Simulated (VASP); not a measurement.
Al5CrN6, 12 atoms in the cell. The structure is trigonal, space group P-3m1 (No. 164). Conventional cell: a = 2.892 Å, b = 2.892 Å, c = 14.187 Å, α = 90.00°, β = 90.00°, γ = 120.00°. Within 2.7 Å of Al (site symmetry 3m) lie 6 N at 2.03 to 2.04 Å. Within 2.7 Å of Al (site symmetry 3m) lie 6 N at 2.04 Å. Within 2.7 Å of Al (site symmetry -3m) lie 6 N at 2.04 Å. Within 3.0 Å of Cr (site symmetry -3m) lie 6 N at 2.08 Å and 6 Cr at 2.89 Å and 6 Al at 2.92 Å. N (site symmetry 3m) has 6 Al at 2.04 Å within 2.7 Å. Within 2.7 Å of N (site symmetry 3m) lie 6 Al at 2.04 Å. Within 2.7 Å of N (site symmetry 3m) lie 3 Al at 2.03 Å and 3 Cr at 2.08 Å. 

| Quantity | Value |
| --- | --- |
| Program | VASP 6.6.1 |
| Task | single point |
| Functional | PBE |
| Potentials or basis | VASP PAW PBE potentials, release 64 (Al, Cr_pv, N) |
| Cutoff | 600 eV |
| k mesh | 6 × 6 × 1 |
| Occupations | gaussian, width 0.1 eV |
| Spin | collinear spin, ferromagnetic start |
| Starting moments | [0.0, 0.0, 0.0, 0.0, 0.0, 3.0, 0.0, 0.0, 0.0, 0.0, 0.0, 0.0] μB |
| Dipole correction | no |
| Further INCAR settings | ALGO = Normal; EDIFF = 1e-06; NBANDS = 44 |

Potentials or basis: VASP PAW PBE potentials, release 64 (Al, Cr_pv, N).

Command:

```sh
$ cat potpaw_PBE.64/Al/POTCAR potpaw_PBE.64/Cr_pv/POTCAR potpaw_PBE.64/N/POTCAR > POTCAR
$ mpirun -np 1 vasp_std > vasp.out
```

Hardware: 1 thread of Oxide Virtual Turin-like Processor, with other jobs on the host.

How long does it take, and how much memory?

Wall time 2.7 min on 1 thread of Oxide Virtual Turin-like Processor, with other jobs on the host, peak memory 0.29 GiB. Counts: scf iterations 25, k points 7.
